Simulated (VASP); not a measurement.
# GeSb4Te4 (P-3m1) in VASP: notebook

GeSb4Te4 is run at these levels: PBEsol; tasks: relaxation of cell and atoms.

Program: VASP 6.6.1. These are calculated values, not measurements. Logs are shortened: lines on timing, memory, paths and dates and some standing lists are left out, and cuts for length are marked.

## 1. The cell of the first run

The structure is trigonal, space group P-3m1 (No. 164). Conventional cell: a = 4.267 Å, b = 4.267 Å, c = 17.007 Å, α = 90.00°, β = 90.00°, γ = 120.00°. Ge (site symmetry -3m) has 6 Te at 2.96 Å within 3.9 Å. Sb (site symmetry 3m) has 3 Sb at 2.92 Å and 3 Te at 3.44 Å within 3.8 Å. Sb (site symmetry 3m) has 6 Te at 3.00 to 3.15 Å within 3.9 Å. Te (site symmetry 3m) has 3 Ge at 2.96 Å and 3 Sb at 3.15 Å within 3.9 Å. Within 3.9 Å of Te (site symmetry 3m) lie 6 Sb at 3.00 to 3.44 Å.

## 2. Relaxation of cell and atoms, PBEsol

Input file INCAR:

```
SYSTEM = GeSb4Te4
PREC = Accurate ; ENCUT = 600
EDIFF = 1E-6 ; ISMEAR = 0
SIGMA = 0.1 ; LREAL = .FALSE.
LASPH = .TRUE. ; NELM = 80
ALGO = Normal ; ISIF = 3
LWAVE = .FALSE. ; LCHARG = .FALSE.
GGA = PS ; IBRION = 2
NSW = 100 ; EDIFFG = -0.005
```

Input file KPOINTS:

```
Automatic mesh
0
G
  12 12 2
  0 0 0
```

Input file POSCAR:

```
GeSb4Te4
1.0
    4.2666099835      0.0000000000      0.0000000000
   -2.1333049917      3.6949926338      0.0000000000
    0.0000000000      0.0000000000     17.0067072174
Ge Sb Te
1 4 4
Direct
    0.0000000000      0.0000000000      0.0000000000
    0.3333333333      0.6666666667      0.5458633029
    0.6666666667      0.3333333333      0.4541366971
    0.6666666667      0.3333333333      0.7873570398
    0.3333333333      0.6666666667      0.2126429602
    0.3333333333      0.6666666667      0.9032211240
    0.6666666667      0.3333333333      0.0967788760
    0.0000000000      0.0000000000      0.6867444287
    0.0000000000      0.0000000000      0.3132555713
```

Potentials or basis: VASP PAW PBE potentials, release 64 (Ge_d, Sb, Te).

Command:

```bash
$ cat potpaw_PBE.64/Ge_d/POTCAR potpaw_PBE.64/Sb/POTCAR potpaw_PBE.64/Te/POTCAR > POTCAR
$ mpirun -np 1 vasp_std > vasp.out
```

OUTCAR:

```text
SYSTEM = GeSb4Te4
   PREC = Accurate
   ENCUT = 600
   EDIFF = 1E-6
   ISMEAR = 0
   LREAL = .FALSE.
   LASPH = .TRUE.
   NELM = 80
   ISIF = 3
   GGA = PS
   IBRION = 2
   NSW = 100
   EDIFFG = -0.005

 ion  position               nearest neighbor table
   1  0.000  0.000  0.000-   6 2.96   7 2.96   7 2.96   6 2.96   7 2.96   6 2.96
   2  0.333  0.667  0.546-   3 2.92   3 2.92   3 2.92   8 3.44   8 3.44   8 3.44
   3  0.667  0.333  0.454-   2 2.92   2 2.92   2 2.92   9 3.44   9 3.44   9 3.44
   4  0.667  0.333  0.787-   8 3.00   8 3.00   8 3.00   6 3.15   6 3.15   6 3.15
   5  0.333  0.667  0.213-   9 3.00   9 3.00   9 3.00   7 3.15   7 3.15   7 3.15
   6  0.333  0.667  0.903-   1 2.96   1 2.96   1 2.96   4 3.15   4 3.15   4 3.15
   7  0.667  0.333  0.097-   1 2.96   1 2.96   1 2.96   5 3.15   5 3.15   5 3.15
   8  0.000  0.000  0.687-   4 3.00   4 3.00   4 3.00   2 3.44   2 3.44   2 3.44
   9  0.000  0.000  0.313-   5 3.00   5 3.00   5 3.00   3 3.44   3 3.44   3 3.44

  LATTYP: Found a hexagonal cell.
 ALAT       =     4.2666099835
 C/A-ratio  =     3.9859999586

  Lattice vectors:

 A1 = (   4.2666099835,   0.0000000000,   0.0000000000)
 A2 = (  -2.1333049917,   3.6949926338,   0.0000000000)
 A3 = (   0.0000000000,   0.0000000000,  17.0067072174)

Analysis of symmetry for initial positions (statically):
=====================================================================
 Subroutine PRICEL returns:
 Original cell was already a primitive cell.

 Routine SETGRP: Setting up the symmetry group for a
 hexagonal supercell.

 Subroutine GETGRP returns: Found 12 space group operations
 (whereof 12 operations were pure point group operations)
 out of a pool of 24 trial point group operations.

The static configuration has the point symmetry D_3d.

Analysis of symmetry for dynamics (positions and initial velocities):
=====================================================================
 Subroutine PRICEL returns:
 Original cell was already a primitive cell.

 Routine SETGRP: Setting up the symmetry group for a
 hexagonal supercell.

 Subroutine GETGRP returns: Found 12 space group operations
 (whereof 12 operations were pure point group operations)
 out of a pool of 24 trial point group operations.

The dynamic configuration has the point symmetry D_3d.

 Subroutine INISYM returns: Found 12 space group operations
 (whereof 12 operations are pure point group operations),
 and found     1 'primitive' translations

[... 129 lines left out ...]
  volume/ion in A,a.u.               =      29.79       201.03
  Fermi-wavevector in a.u.,A,eV,Ry     =   0.982755  1.857138 13.140606  0.965807
  Thomas-Fermi vector in A             =   2.113861
   LORBIT       =      0    0 simple, 1 ext, 2 COOP (PROOUT), +10 PAW based schemes
   GGA     = PS    functional components
   LHFCALC =     F    Hartree Fock is set to
   AEXX    =    0.0000 exact exchange contribution
   IVDW    =     0    specifies the selected vdW correction
   LEPSILON=     F    determine dielectric tensor
   LRPA    =     F    only Hartree local field effects (RPA)
 conjugate gradient relaxation of ions
 non-spin polarized calculation
 Gauss-broadening in eV      SIGMA  =   0.10
  energy-cutoff  :      600.00
  volume of cell :      268.11
 maximum number of plane-waves:      9044
 NGX is ok and might be reduce to    36

--------------------------------------- Ionic step        1  -------------------------------------------

 number of electron      58.0000015 magnetization

 Free energy of the ion-electron system (eV)
  ---------------------------------------------------
  ext. energy  EPLUGINS =         0.00000000
  ---------------------------------------------------
  free energy    TOTEN  =       -38.03346940 eV

  energy without entropy =      -38.02846665  energy(sigma->0) =      -38.03096802

------------------------ aborting loop because EDIFF is reached ----------------------------------------

  FORCE on cell =-STRESS in cart. coord.  units (eV):
  Direction    XX          YY          ZZ          XY          YZ          ZX
  --------------------------------------------------------------------------------------
  -------------------------------------------------------------------------------------
  Total        0.1794734      0.1794734      0.1274842      0.0000000      0.0000000      0.0000000
  in kB        1.0724915      1.0724915      0.7618163      0.0000000      0.0000000      0.0000000
  external PRESSURE =       0.9689331 kB  Pullay stress =       0.0000000 kB
[... 110 lines left out ...]
  FREE ENERGIE OF THE ION-ELECTRON SYSTEM (eV)
  ---------------------------------------------------
  free  energy   TOTEN  =       -38.0338295559 eV

  energy  without entropy=      -38.0288788158  energy(sigma->0) =      -38.03135419

[... ionic steps 4 to 15 ...]

--------------------------------------- Ionic step       16  -------------------------------------------

 number of electron      58.0000015 magnetization

------------------------ aborting loop because EDIFF is reached ----------------------------------------
[... 81 lines left out ...]
--------------------------------------- Ionic step       18  -------------------------------------------

 number of electron      58.0000015 magnetization

 Free energy of the ion-electron system (eV)
  ---------------------------------------------------
  ext. energy  EPLUGINS =         0.00000000
  ---------------------------------------------------
  free energy    TOTEN  =       -38.03410408 eV

  energy without entropy =      -38.02921392  energy(sigma->0) =      -38.03165900

 E-fermi :   6.9332     XC(G=0):  -9.7118

 val. band max:        6.9279181417   @ k =   0.1667  -0.0000   0.0000
 cond. band min:       6.9960351917   @ k =   0.5000   0.0000   0.5000
 fundamental gap:      0.0681170500
 Fermi energy:         6.9331515969

 k-point     1 :       0.0000    0.0000    0.0000
  band No.  band energies     occupation
      1     -18.0600      2.00000
      2     -18.0600      2.00000
      3     -18.0535      2.00000
      4     -18.0520      2.00000
      5     -18.0520      2.00000
      6      -6.6121      2.00000
[... 877 lines left out ...]
     33       8.5244      0.00000
     34       8.7007      0.00000

 [... further k-points ...]

------------------------ aborting loop because EDIFF is reached ----------------------------------------

  FORCE on cell =-STRESS in cart. coord.  units (eV):
  Direction    XX          YY          ZZ          XY          YZ          ZX
  --------------------------------------------------------------------------------------
  -------------------------------------------------------------------------------------
  Total       -0.0023027     -0.0023027      0.0088657     -0.0000000      0.0000000      0.0000000
  in kB       -0.0137613     -0.0137613      0.0529822     -0.0000000      0.0000000      0.0000000
  external PRESSURE =       0.0084865 kB  Pullay stress =       0.0000000 kB
[... 24 lines left out ...]
  FREE ENERGIE OF THE ION-ELECTRON SYSTEM (eV)
  ---------------------------------------------------
  free  energy   TOTEN  =       -38.0341040802 eV

  energy  without entropy=      -38.0292139239  energy(sigma->0) =      -38.03165900

 reached required accuracy - stopping structural energy minimisation
```

OSZICAR:

```text
N       E                     dE             d eps       ncg     rms          rms(c)
DAV:   1     0.493558633839E+03    0.49356E+03   -0.23830E+04  2950   0.205E+03
DAV:   2     0.381948408837E+02   -0.45536E+03   -0.44653E+03  2846   0.460E+02
DAV:   3    -0.335708756208E+02   -0.71766E+02   -0.69357E+02  3156   0.139E+02
DAV:   4    -0.380677072098E+02   -0.44968E+01   -0.44310E+01  3116   0.391E+01
[... 114 lines left out ...]
       N       E                     dE             d eps       ncg     rms          rms(c)
DAV:   1    -0.380341072526E+02   -0.12311E-04   -0.11825E-03  2590   0.176E-01    0.222E-02
DAV:   2    -0.380341068394E+02    0.41321E-06   -0.82259E-05  3104   0.515E-02    0.105E-02
DAV:   3    -0.380341047267E+02    0.21126E-05   -0.59981E-06  2806   0.188E-02    0.615E-03
DAV:   4    -0.380341040802E+02    0.64652E-06   -0.40941E-06  2552   0.111E-02
  18 F= -.38034104E+02 E0= -.38031659E+02  d E =-.101340E-04
```

CONTCAR:

```text
GeSb4Te4
   1.00000000000000
     4.2700707987809796    0.0000000000000467   -0.0000000000000000
    -2.1350353993404090    3.6979897877512276    0.0000000000000000
     0.0000000000000000   -0.0000000000000000   16.9782859336465961
  Ge              Sb              Te
     1     4     4
Direct
     1.0000000000000000    1.0000000000000000    1.0000000000000000
     0.3333333332999970    0.6666666667000030    0.5461911539104496
     0.6666666667000030    0.3333333332999970    0.4538088460895506
     0.6666666667000030    0.3333333332999970    0.7872192331448815
     0.3333333332999970    0.6666666667000030    0.2127807668551185
     0.3333333332999970    0.6666666667000030    0.9031481475913400
     0.6666666667000030    0.3333333332999970    0.0968518524086601
     0.0000000000000000    1.0000000000000000    0.6861659172714337
     1.0000000000000000    0.0000000000000000    0.3138340827285663

  0.00000000E+00  0.00000000E+00  0.00000000E+00
  0.00000000E+00  0.00000000E+00  0.00000000E+00
  0.00000000E+00  0.00000000E+00  0.00000000E+00
  0.00000000E+00  0.00000000E+00  0.00000000E+00
  0.00000000E+00  0.00000000E+00  0.00000000E+00
  0.00000000E+00  0.00000000E+00  0.00000000E+00
  0.00000000E+00  0.00000000E+00  0.00000000E+00
  0.00000000E+00  0.00000000E+00  0.00000000E+00
  0.00000000E+00  0.00000000E+00  0.00000000E+00
```

Run time: 37 min. Hardware: 1 thread of Intel Xeon 6975P-C (Granite Rapids), shared host; peak memory 0.75 GiB.

What came out:

- Free energy: -38.0341 eV
- Energy gained by relaxing: 0.1 meV/atom
- Ionic steps: 18
- Pressure after relaxing: 0.0 GPa
- Largest force after relaxing: 0.004 eV/Å
- Band gap on the k mesh: zero (filled and empty bands overlap)

Forces on the atoms (eV/Å):
```
Ge   0.000  0.000  0.000
Sb   0.000  0.000 -0.001
Sb   0.000  0.000  0.001
Sb   0.000  0.000 -0.001
Sb   0.000  0.000  0.001
Te   0.000  0.000 -0.004
Te   0.000  0.000  0.004
Te   0.000  0.000  0.002
Te   0.000  0.000 -0.002
```

The path:
```
step  energy change (eV)  largest force (eV/Å)  pressure (GPa)  volume (Å³)
   1              0.0000                0.0640            0.10       268.11
   2             -0.0003                0.0099           -0.10       268.81
   3             -0.0004                0.0245           -0.04       268.63
   4             -0.0004                0.0219           -0.05       268.66
   5             -0.0005                0.0111           -0.02       268.45
   6             -0.0005                0.0091            0.01       268.24
   7             -0.0006                0.0063           -0.01       268.24
   8             -0.0006                0.0094           -0.01       268.24
   9             -0.0006                0.0061            0.04       268.08
  10             -0.0006                0.0069            0.01       268.13
  11             -0.0006                0.0066            0.01       268.12
  12             -0.0006                0.0061            0.01       268.10
  13             -0.0006                0.0059            0.01       268.09
  14             -0.0006                0.0051            0.02       268.08
  15             -0.0006                0.0098            0.02       268.04
  16             -0.0006                0.0075           -0.02       268.19
  17             -0.0006                0.0081           -0.01       268.15
  18             -0.0006                0.0037            0.00       268.10
```

Final structure:
```cif
data_structure
_symmetry_space_group_name_H-M 'P 1'
_symmetry_Int_Tables_number 1
_cell_length_a 4.2701
_cell_length_b 4.2701
_cell_length_c 16.9783
_cell_angle_alpha 90.000
_cell_angle_beta 90.000
_cell_angle_gamma 120.000
_cell_volume 268.10
loop_
_atom_site_label
_atom_site_type_symbol
_atom_site_fract_x
_atom_site_fract_y
_atom_site_fract_z
_atom_site_occupancy
Ge1 Ge 0.00000 0.00000 0.00000 1
Sb1 Sb 0.33333 0.66667 0.54619 1
Sb2 Sb 0.66667 0.33333 0.45381 1
Sb3 Sb 0.66667 0.33333 0.78722 1
Sb4 Sb 0.33333 0.66667 0.21278 1
Te1 Te 0.33333 0.66667 0.90315 1
Te2 Te 0.66667 0.33333 0.09685 1
Te3 Te 0.00000 0.00000 0.68617 1
Te4 Te 0.00000 0.00000 0.31383 1
```

Levels at points of the mesh, in eV from the Fermi level:
| k point | band 25 | band 26 | band 27 | band 28 | band 29 | band 30 | band 31 | band 32 | band 33 | band 34 |
| --- | --- | --- | --- | --- | --- | --- | --- | --- | --- | --- |
| (0.00, 0.00, 0.00) | -1.26 | -1.15 | -1.15 | -1.10 | -0.04 | -0.01 | -0.01 | 0.42 | 0.79 | 0.79 |
| (0.50, 0.00, 0.00) | -2.20 | -1.91 | -1.85 | -1.21 | -0.95 | 0.22 | 0.80 | 1.01 | 1.09 | 1.23 |
| (0.00, 0.00, 0.50) | -1.55 | -1.20 | -1.20 | -0.96 | -0.14 | 0.17 | 0.17 | 0.48 | 0.48 | 0.62 |
| (0.50, 0.00, 0.50) | -2.60 | -2.32 | -2.01 | -1.52 | -0.41 | 0.06 | 0.35 | 1.41 | 1.60 | 1.61 |

Caveat: the PAW data sets were made with another functional, which shifts forces and pressure a little; spin-orbit coupling is left out, which moves the levels of the heavy elements.

## 3. Relaxation of cell and atoms, PBEsol

Input file INCAR:

```
SYSTEM = GeSb4Te4
PREC = Accurate ; ENCUT = 500
EDIFF = 1E-7 ; ISMEAR = 0
SIGMA = 0.1 ; LREAL = .FALSE.
LASPH = .TRUE. ; NELM = 120
ALGO = Normal ; ISIF = 3
LWAVE = .FALSE. ; LCHARG = .FALSE.
GGA = PS ; IBRION = 2
NSW = 100 ; EDIFFG = -0.005
GGA_COMPAT = .FALSE. ; NELMIN = 4
```

KPOINTS is that of step 2.

Input file POSCAR:

```
GeSb4Te4
1.0
    4.2666098394      0.0000000000      0.0000000000
   -2.1333049197      3.6949925090      0.0000000000
    0.0000000000      0.0000000000     17.0067075981
Ge Sb Te
1 4 4
Direct
    0.0000000000      0.0000000000      0.0000000000
    0.3333333333      0.6666666667      0.5458633034
    0.6666666667      0.3333333333      0.4541366966
    0.6666666667      0.3333333333      0.7873570154
    0.3333333333      0.6666666667      0.2126429846
    0.3333333333      0.6666666667      0.9032211151
    0.6666666667      0.3333333333      0.0967788849
    0.0000000000      0.0000000000      0.6867444058
    0.0000000000      0.0000000000      0.3132555942
```

Potentials or basis: VASP PAW PBE potentials, release 64 (Ge_d, Sb, Te).

Command:

```bash
$ cat potpaw_PBE.64/Ge_d/POTCAR potpaw_PBE.64/Sb/POTCAR potpaw_PBE.64/Te/POTCAR > POTCAR
$ mpirun -np 1 vasp_std > vasp.out
```

Run time: 51 min. Hardware: 1 thread of AMD EPYC 7R13 (Zen 3), shared host; peak memory 0.55 GiB.

The run converged. Its results:

| Item | Value |
| --- | --- |
| Free energy | -38.0337 eV |
| Relaxed volume | 29.79 Å³/atom |
| Relaxed cell | a = 4.270 Å, b = 4.270 Å, c = 16.982 Å, α = 90.00°, β = 90.00°, γ = 120.00° |
| Space group after relaxing (to 0.1 Å) | P-3m1 (No. 164) |
| Energy gained by relaxing | 0.1 meV/atom |
| Ionic steps | 15 |
| Pressure after relaxing | 0.0 GPa |
| Largest force after relaxing | 0.005 eV/Å |
| Band gap on the k mesh | zero (filled and empty bands overlap) |

Forces in eV/Å, atoms in the order of the input:
```
Ge   0.000  0.000  0.000
Sb   0.000  0.000 -0.003
Sb   0.000  0.000  0.003
Sb   0.000  0.000 -0.002
Sb   0.000  0.000  0.002
Te   0.000  0.000 -0.005
Te   0.000  0.000  0.005
Te   0.000  0.000 -0.003
Te   0.000  0.000  0.003
```

Step by step:
| step | energy change (eV) | largest force (eV/Å) | pressure (GPa) | volume (Å³) |
| --- | --- | --- | --- | --- |
| 1 | 0.0000 | 0.0640 | 0.09 | 268.11 |
| 2 | -0.0003 | 0.0120 | -0.08 | 268.73 |
| 3 | -0.0004 | 0.0220 | -0.04 | 268.61 |
| 4 | -0.0004 | 0.0203 | -0.06 | 268.63 |
| 5 | -0.0005 | 0.0103 | -0.03 | 268.39 |
| 6 | -0.0005 | 0.0095 | 0.00 | 268.19 |
| 7 | -0.0006 | 0.0079 | 0.01 | 268.14 |
| 8 | -0.0006 | 0.0074 | 0.02 | 268.07 |
| 9 | -0.0006 | 0.0061 | 0.00 | 268.14 |
| 10 | -0.0006 | 0.0069 | -0.02 | 268.22 |
| 11 | -0.0006 | 0.0064 | 0.00 | 268.18 |
| 12 | -0.0006 | 0.0067 | -0.01 | 268.20 |
| 13 | -0.0006 | 0.0066 | -0.01 | 268.19 |
| 14 | -0.0006 | 0.0054 | -0.01 | 268.18 |
| 15 | -0.0006 | 0.0050 | 0.00 | 268.15 |

Final structure:
```
Ge Sb Te
1.0
     4.27001    0.00000    0.00000
    -2.13501    3.69794    0.00000
     0.00000    0.00000   16.98184
Ge Sb Te
1 4 4
Direct
  0.00000 0.00000 0.00000
  0.33333 0.66667 0.54619
  0.66667 0.33333 0.45381
  0.66667 0.33333 0.78735
  0.33333 0.66667 0.21265
  0.33333 0.66667 0.90322
  0.66667 0.33333 0.09678
  0.00000 0.00000 0.68634
  0.00000 0.00000 0.31366
```

Levels at points of the mesh, in eV from the Fermi level:
```tsv
k point	band 25	band 26	band 27	band 28	band 29	band 30	band 31	band 32	band 33	band 34
(0.00, 0.00, 0.00)	-1.26	-1.15	-1.15	-1.10	-0.04	-0.01	-0.01	0.42	0.79	0.79
(0.50, 0.00, 0.00)	-2.20	-1.91	-1.85	-1.21	-0.95	0.22	0.80	1.01	1.09	1.24
(0.00, 0.00, 0.50)	-1.55	-1.19	-1.19	-0.96	-0.14	0.17	0.17	0.49	0.49	0.62
(0.50, 0.00, 0.50)	-2.60	-2.32	-2.00	-1.52	-0.41	0.06	0.35	1.41	1.60	1.61
```

Caveat: the PAW data sets were made with another functional, which shifts forces and pressure a little; spin-orbit coupling is left out, which moves the levels of the heavy elements.

The gap in the log of VASP goes by the Fermi energy; the results here count the filled bands.